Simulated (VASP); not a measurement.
# CdS (F-43m) in VASP: further runs, part 2 of 2

VASP 6.6.1.

### Step 3. Vibrations by perturbation theory, LDA

INCAR

```
SYSTEM = CdS
PREC     = Accurate       ! precision mode
ENCUT    = 630            ! plane-wave cutoff, eV
EDIFF    = 1E-8           ! SCF threshold, eV
ISMEAR   = 0              ! smearing method
SIGMA    = 0.01           ! smearing width, eV
LREAL    = .False.        ! projectors in reciprocal space
LASPH    = .True.         ! aspherical terms in the spheres
NELM     = 120            ! most SCF steps
ALGO     = Normal         ! electronic algorithm
ISIF     = 2              ! what is computed and relaxed
LWAVE    = .False.        ! write WAVECAR
LCHARG   = .False.        ! write CHGCAR
GGA      = CA             ! functional
IBRION   = 8              ! ionic algorithm
NSW      = 1              ! ionic steps
LEPSILON = .True.         ! dielectric tensor by DFPT
GGA_COMPAT= .False.
```

KPOINTS

```
Automatic mesh
0
Gamma
  6 6 6
  0 0 0
```

POSCAR

```
CdS
1.0
    0.0000000000      2.9165000000      2.9165000000
    2.9165000000      0.0000000000      2.9165000000
    2.9165000000      2.9165000000      0.0000000000
Cd S
1 1
Direct
    0.0000000000      0.0000000000      0.0000000000
    0.7500000000      0.7500000000      0.7500000000
```

Potentials or basis: VASP PAW LDA potentials, release 64 (Cd_sv_GW, S).

Started as:

```
cat potpaw_LDA.64/Cd_sv_GW/POTCAR potpaw_LDA.64/S/POTCAR > POTCAR
mpirun -np 1 vasp_std > vasp.out
```

OUTCAR:

```text
SYSTEM = CdS
   PREC = Accurate
   ENCUT = 630
   EDIFF = 1E-8
   ISMEAR = 0
   LREAL = .False.
   LASPH = .True.
   NELM = 120
   ISIF = 2
   GGA = CA
   IBRION = 8
   NSW = 1
   LEPSILON = .True.

 ion  position               nearest neighbor table
   1  0.000  0.000  0.000-   2 2.53   2 2.53   2 2.53   2 2.53
   2  0.750  0.750  0.750-   1 2.53   1 2.53   1 2.53   1 2.53

  LATTYP: Found a face centered cubic cell.
 ALAT       =     5.8330000000

  Lattice vectors:

 A1 = (   0.0000000000,   2.9165000000,   2.9165000000)
 A2 = (   2.9165000000,   0.0000000000,   2.9165000000)
 A3 = (   2.9165000000,   2.9165000000,   0.0000000000)

Analysis of symmetry for initial positions (statically):
=====================================================================
 Subroutine PRICEL returns:
 Original cell was already a primitive cell.

 Routine SETGRP: Setting up the symmetry group for a
 face centered cubic supercell.

 Subroutine GETGRP returns: Found 24 space group operations
 (whereof 24 operations were pure point group operations)
 out of a pool of 48 trial point group operations.

The static configuration has the point symmetry T_d .

Analysis of symmetry for dynamics (positions and initial velocities):
=====================================================================
 Subroutine PRICEL returns:
 Original cell was already a primitive cell.

 Routine SETGRP: Setting up the symmetry group for a
 face centered cubic supercell.

 Subroutine GETGRP returns: Found 24 space group operations
 (whereof 24 operations were pure point group operations)
 out of a pool of 48 trial point group operations.

The dynamic configuration has the point symmetry T_d .

 Subroutine INISYM returns: Found 24 space group operations
 (whereof 24 operations are pure point group operations),
 and found     1 'primitive' translations

----------------------------------------------------------------------------------------

                                     Primitive cell

  volume of cell :      49.6153

  direct lattice vectors                    reciprocal lattice vectors
     0.000000000  2.916500000  2.916500000    -0.171438368  0.171438368  0.171438368
     2.916500000  0.000000000  2.916500000     0.171438368 -0.171438368  0.171438368
     2.916500000  2.916500000  0.000000000     0.171438368  0.171438368 -0.171438368

  length of vectors
     4.124553855  4.124553855  4.124553855     0.296939964  0.296939964  0.296939964

  position of ions in fractional coordinates (direct lattice)
     0.000000000  0.000000000  0.000000000
     0.750000000  0.750000000  0.750000000

[... 498 lines left out ...]
 -----------------------------------------------------------------------------
    -0.00088  0.63937  0.00000
     0.63937 -0.00088  0.00000
     0.00000  0.00000  0.00127

--------------------------------------- Ionic step        4  -------------------------------------------

------------------------ aborting loop because EDIFF is reached ----------------------------------------

[... ionic steps 5 to 6 ...]

--------------------------------------- Ionic step        7  -------------------------------------------

 Free energy of the ion-electron system (eV)
  ---------------------------------------------------
  ---------------------------------------------------
  free energy    TOTEN  =        -0.10606747 eV

  energy without entropy =       -0.10606747

------------------------ aborting loop because EDIFF is reached ----------------------------------------

 INTERNAL STRAIN TENSOR  FOR ION    2  DIRECTION 1   (eV/Angst):
 -----------------------------------------------------------------------------
    -0.01011  0.00000  0.00000
     0.00000  0.01017  5.53736
     0.00000  5.53736  0.01017

 MACROSCOPIC STATIC DIELECTRIC TENSOR (including local field effects in DFT)
 ------------------------------------------------------
           9.359392    -0.000000     0.000000
          -0.000000     9.359392    -0.000000
           0.000000     0.000000     9.359392
 ------------------------------------------------------

 PIEZOELECTRIC TENSOR (including local field effects)  for field in x, y, z        (e  Angst)
          XX          YY          ZZ          XY          YZ          ZX
  --------------------------------------------------------------------------------
  x     0.00000    -0.00000     0.00000     0.00000     2.00035     0.00000
  y    -0.00000     0.00000    -0.00000     0.00000     0.00000     2.00035
  z    -0.00000     0.00000     0.00000     2.00035     0.00000    -0.00000

 PIEZOELECTRIC TENSOR (including local field effects)  for field in x, y, z        (C/m^2)
          XX          YY          ZZ          XY          YZ          ZX
  --------------------------------------------------------------------------------
  x     0.00000    -0.00000     0.00000     0.00000     0.64595     0.00000
  y    -0.00000     0.00000    -0.00000     0.00000     0.00000     0.64595
  z    -0.00000     0.00000     0.00000     0.64595     0.00000    -0.00000

 BORN EFFECTIVE CHARGES (including local field effects) (in |e|, cummulative output)
 ---------------------------------------------------------------------------------
 ion    1
    1     2.32342     0.00000     0.00000
    2     0.00000     2.32342     0.00000
    3     0.00000     0.00000     2.32342
 ion    2
    1    -2.32342     0.00000     0.00000
    2     0.00000    -2.32342     0.00000
    3     0.00000     0.00000    -2.32342

 INTERNAL STRAIN TENSOR FOR ION    2 for displacements in x,y,z  (eV/Angst):
          X           Y           Z          XY          YZ          ZX
  --------------------------------------------------------------------------------
  x    -0.00000     0.00000     0.00000     0.00000     5.53736     0.00000
  y     0.00000     0.00000     0.00000     0.00000     0.00000     5.53736
  z     0.00000     0.00000    -0.00000     5.53736     0.00000     0.00000

 SECOND DERIVATIVES (NOT SYMMETRIZED)
 ------------------------------------
               1X          1Y          1Z          2X          2Y          2Z
  1X    -4.714634    0.000000    0.000000    4.714634    0.000000    0.000000
  1Y     0.000000   -4.714634    0.000000    0.000000    4.714634    0.000000
  1Z     0.000000    0.000000   -4.714634    0.000000    0.000000    4.714634
  2X     4.744919    0.000000    0.000000   -4.744919    0.000000    0.000000
  2Y     0.000000    4.744919    0.000000    0.000000   -4.744919    0.000000
  2Z     0.000000    0.000000    4.744919    0.000000    0.000000   -4.744919

 Eigenvectors and eigenvalues of the dynamical matrix
 ----------------------------------------------------

   1 f  =    6.812872 THz    42.806538 2PiTHz  227.252952 cm-1    28.175762 meV
             X         Y         Z           dx          dy          dz
      0.000000  0.000000  0.000000    -0.469939    0.000000    0.000000
      4.374750  4.374750  4.374750     0.882699    0.000000    0.000000
[... 21 lines left out ...]
   6 f/i=    0.009048 THz     0.056848 2PiTHz    0.301796 cm-1     0.037418 meV
             X         Y         Z           dx          dy          dz
      0.000000  0.000000  0.000000     0.000000    0.144238    0.870835
      4.374750  4.374750  4.374750     0.000000    0.076791    0.463622

--------------------------------------------------------------------------------------------------------

 MACROSCOPIC STATIC DIELECTRIC TENSOR IONIC CONTRIBUTION
 ------------------------------------------------------
           4.162586     0.000000     0.000000
           0.000000     4.162586     0.000000
           0.000000     0.000000     4.162586
 ------------------------------------------------------

 ELASTIC MODULI CONTR FROM IONIC RELAXATION (kBar)
 Direction    XX          YY          ZZ          XY          YZ          ZX
 --------------------------------------------------------------------------------
 XX          -0.0000      0.0000      0.0000     -0.0000      0.0000      0.0000
 YY           0.0000     -0.0000      0.0000     -0.0000     -0.0000     -0.0000
 ZZ           0.0000      0.0000     -0.0000      0.0000     -0.0000      0.0000
 XY          -0.0000     -0.0000      0.0000   -224.2324      0.0000      0.0000
 YZ           0.0000     -0.0000     -0.0000      0.0000   -224.2324      0.0000
 ZX           0.0000     -0.0000      0.0000      0.0000      0.0000   -224.2324
 --------------------------------------------------------------------------------

 PIEZOELECTRIC TENSOR IONIC CONTR  for field in x, y, z        (C/m^2)
          XX          YY          ZZ          XY          YZ          ZX
  --------------------------------------------------------------------------------
  x     0.00000    -0.00000    -0.00000     0.00000    -0.90908     0.00000
  y     0.00000    -0.00000     0.00000     0.00000     0.00000    -0.90908
  z    -0.00000    -0.00000     0.00000    -0.90908     0.00000     0.00000
```

Run time: 14 min. Hardware: 1 thread of Intel Xeon 6975P-C (Granite Rapids), shared host; peak memory 0.33 GiB.

What came out:

```
Electronic dielectric tensor (diagonal)                 : 9.36
Born charges (mean of the diagonal)                     : Cd +2.32; S -2.32 e
Highest phonon frequency at Γ, LO-TO splitting left out : 227 cm⁻¹
```

Phonon frequencies in cm⁻¹ (negative: imaginary):
| q point | frequencies |
| --- | --- |
| (0.000, 0.000, 0.000) | 0 0 0 227 227 227 |

Electronic dielectric tensor:
```
9.36 0.00 0.00
0.00 9.36 0.00
0.00 0.00 9.36
```

Born effective charge tensors (e):
atom 1, Cd
```
2.32 0.00 0.00
0.00 2.32 0.00
0.00 0.00 2.32
```
atom 2, S
```
-2.32  0.00  0.00
 0.00 -2.32  0.00
 0.00  0.00 -2.32
```

Caveat: the cell stands under pressure or tension, which shifts response properties.

### Step 4. Dielectric tensor, LDA

INCAR

```
PREC = Accurate ; ENCUT = 470
EDIFF = 1E-8 ; ISMEAR = 0
SIGMA = 0.01 ; LREAL = F
LASPH = T ; NELM = 120
ALGO = Normal ; ISIF = 2
LWAVE = F ; LCHARG = F
LEPSILON = T ; GGA_COMPAT = F
```

KPOINTS

```
regular mesh
0
Gamma
  8 8 8
```

POSCAR is that of step 3.

Potentials or basis: VASP PAW LDA potentials, release 64 (Cd_sv_GW, S).

Started as:

```
cat potpaw_LDA.64/Cd_sv_GW/POTCAR potpaw_LDA.64/S/POTCAR > POTCAR
mpirun -np 1 vasp_std > vasp.out
```

OUTCAR:

```text
PREC = Accurate
   ENCUT = 470
   EDIFF = 1E-8
   ISMEAR = 0
   LREAL = F
   LASPH = T
   NELM = 120
   ISIF = 2
   LEPSILON = T

 ion  position               nearest neighbor table
   1  0.000  0.000  0.000-   2 2.53   2 2.53   2 2.53   2 2.53
   2  0.750  0.750  0.750-   1 2.53   1 2.53   1 2.53   1 2.53

  LATTYP: Found a face centered cubic cell.
 ALAT       =     5.8330000000

  Lattice vectors:

 A1 = (   0.0000000000,   2.9165000000,   2.9165000000)
 A2 = (   2.9165000000,   0.0000000000,   2.9165000000)
 A3 = (   2.9165000000,   2.9165000000,   0.0000000000)

Analysis of symmetry for initial positions (statically):
=====================================================================
 Subroutine PRICEL returns:
 Original cell was already a primitive cell.

 Routine SETGRP: Setting up the symmetry group for a
 face centered cubic supercell.

 Subroutine GETGRP returns: Found 24 space group operations
 (whereof 24 operations were pure point group operations)
 out of a pool of 48 trial point group operations.

The static configuration has the point symmetry T_d .

[... 696 lines left out ...]
 Free energy of the ion-electron system (eV)
  ---------------------------------------------------
  ---------------------------------------------------
  free energy    TOTEN  =        -0.95046529 eV

  energy without entropy =       -0.95046529

------------------------ aborting loop because EDIFF is reached ----------------------------------------

 PIEZOELECTRIC TENSOR FIELD DIRECTION 3  (e Angst)
 -----------------------------------------------------------------------------
    -0.00220  1.85093  0.00000           (  0.00000 -0.07571  0.00000)
     1.85093 -0.00220  0.00000           ( -0.07571  0.00000  0.00000)
     0.00000  0.00000  0.00238           (  0.00000  0.00000 -0.00000)

 PIEZOELECTRIC TENSOR FIELD DIRECTION 3  (C/m^2)
 -----------------------------------------------------------------------------
    -0.00071  0.59770  0.00000
     0.59770 -0.00071  0.00000
     0.00000  0.00000  0.00077

 MACROSCOPIC STATIC DIELECTRIC TENSOR (including local field effects in DFT)
 ------------------------------------------------------
           7.624606    -0.000000     0.000000
           0.000000     7.624606    -0.000000
           0.000000    -0.000000     7.624606
 ------------------------------------------------------

 PIEZOELECTRIC TENSOR (including local field effects)  for field in x, y, z        (e  Angst)
          XX          YY          ZZ          XY          YZ          ZX
  --------------------------------------------------------------------------------
  x     0.00000    -0.00000    -0.00000     0.00000     1.86439     0.00000
  y     0.00000    -0.00000     0.00000     0.00000     0.00000     1.86439
  z    -0.00000    -0.00000     0.00000     1.86439     0.00000     0.00000

 PIEZOELECTRIC TENSOR (including local field effects)  for field in x, y, z        (C/m^2)
          XX          YY          ZZ          XY          YZ          ZX
  --------------------------------------------------------------------------------
  x     0.00000    -0.00000    -0.00000     0.00000     0.60205     0.00000
  y     0.00000    -0.00000     0.00000     0.00000     0.00000     0.60205
  z    -0.00000    -0.00000     0.00000     0.60205     0.00000     0.00000

 BORN EFFECTIVE CHARGES (including local field effects) (in |e|, cummulative output)
 ---------------------------------------------------------------------------------
 ion    1
    1     2.23232     0.00000    -0.00000
    2     0.00000     2.23232     0.00000
    3    -0.00000     0.00000     2.23232
 ion    2
    1    -2.23232     0.00000     0.00000
    2    -0.00000    -2.23232    -0.00000
    3     0.00000    -0.00000    -2.23232
```

OSZICAR:

```text
N       E                     dE             d eps       ncg     rms          rms(c)
DAV:   1     0.349582262666E+03    0.34958E+03   -0.14498E+04  1115   0.176E+03
DAV:   2     0.303441149491E+02   -0.31924E+03   -0.30808E+03  1014   0.641E+02
DAV:   3    -0.681178327382E+01   -0.37156E+02   -0.36939E+02  1536   0.217E+02
[... 12 lines left out ...]
RMM:  11    -0.950465939234E+00    0.75108E-05    0.16084E-06  7261   0.655E-03    0.659E-04
RMM:  12    -0.950463378168E+00    0.25611E-05   -0.27211E-06  7711   0.323E-03    0.131E-04
RMM:  13    -0.950465133614E+00   -0.17554E-05   -0.23486E-06  7519   0.126E-03    0.468E-05
RMM:  14    -0.950464940034E+00    0.19358E-06   -0.12429E-06  7452   0.649E-04    0.354E-05
RMM:  15    -0.950465225572E+00   -0.28554E-06   -0.25835E-06  5730   0.479E-04    0.103E-05
RMM:  16    -0.950465289108E+00   -0.63537E-07   -0.27182E-06  3672   0.439E-04    0.397E-06
```

It took 15 min on 1 thread of Intel Xeon Platinum 8259CL at 2.50GHz (Skylake/Cascade Lake), shared host; peak memory 0.31 GiB.

What came out:

```yaml
Band_gap_on_the_k_mesh: 0.88 eV
Electronic_dielectric_tensor_diagonal: 7.62
Born_charges_mean_of_the_diagonal: Cd +2.23; S -2.23 e
```

Electronic dielectric tensor:
```
7.62 0.00 0.00
0.00 7.62 0.00
0.00 0.00 7.62
```

Born effective charge tensors (e):
atom 1, Cd
```
2.23 0.00 0.00
0.00 2.23 0.00
0.00 0.00 2.23
```
atom 2, S
```
-2.23  0.00  0.00
 0.00 -2.23  0.00
 0.00  0.00 -2.23
```

Expect the measured gap to be larger: semilocal functionals such as LDA lack the derivative discontinuity.

### Step 5. Elastic constants, rpbe exchange, lyp correlation

INCAR

```
PREC = Accurate ; ENCUT = 500
EDIFF = 1E-8 ; ISMEAR = 0
SIGMA = 0.01 ; LREAL = False
LASPH = True ; NELM = 120
ALGO = Normal ; ISIF = 3
LWAVE = False ; LCHARG = False
GGA = LIBXC ; LIBXC1 = GGA_X_RPBE
LIBXC2 = GGA_C_LYP ; IBRION = 6
NFREE = 2 ; POTIM = 0.015
NSW = 1 ; GGA_COMPAT = False
```

KPOINTS

```
regular mesh
0
Gamma
  6 6 6
```

POSCAR is that of step 4.

Potentials or basis: VASP PAW PBE potentials, release 64 (Cd, S).

Started as:

```
cat potpaw_PBE.64/Cd/POTCAR potpaw_PBE.64/S/POTCAR > POTCAR
mpirun -np 1 vasp_std > vasp.out
```

It took 3.5 min on 1 thread of Intel Xeon 6975P-C (Granite Rapids), shared host; peak memory 0.23 GiB.

Results (log left out):

- Elastic constants C11, C12, C44: 87, 74, 21 GPa
- Voigt bulk modulus: 78 GPa
- Highest phonon frequency at Γ, LO-TO splitting left out: 247 cm⁻¹

Phonon frequencies in cm⁻¹ (negative: imaginary):
```tsv
q point	frequencies
(0.000, 0.000, 0.000)	0 0 0 247 247 247
```

Elastic tensor in Voigt notation (GPa, in the Cartesian axes of the cell as first typed):
```
87 74 74  0  0  0
74 87 74  0  0  0
74 74 87  0  0  0
 0  0  0 21  0  0
 0  0  0  0 21  0
 0  0  0  0  0 21
```

Clamped-ion elastic tensor (GPa):
```
87 74 74  0  0  0
74 87 74  0  0  0
74 74 87  0  0  0
 0  0  0 60  0  0
 0  0  0  0 60  0
 0  0  0  0  0 60
```

Pressure term: the cell is under a pressure of 8.6 GPa, the mean of the first three numbers on OUTCAR's first "in kB" line. With IBRION = 6, VASP's tables follow a convention in which the nine constants of the upper-left block (C11, C12, …, C33) lack the cell's pressure, while stability, moduli and sound speeds follow from the slopes of stress against strain, which include it. So 8.6 GPa was added to those nine, and the others, such as C44, are unchanged. That makes C11 87 GPa in place of 78, and the Voigt bulk modulus 78 GPa in place of 70.

Caveat: the cell is under stress, which shifts elastic constants; the PAW data sets were made with another functional, which shifts forces and pressure a little.
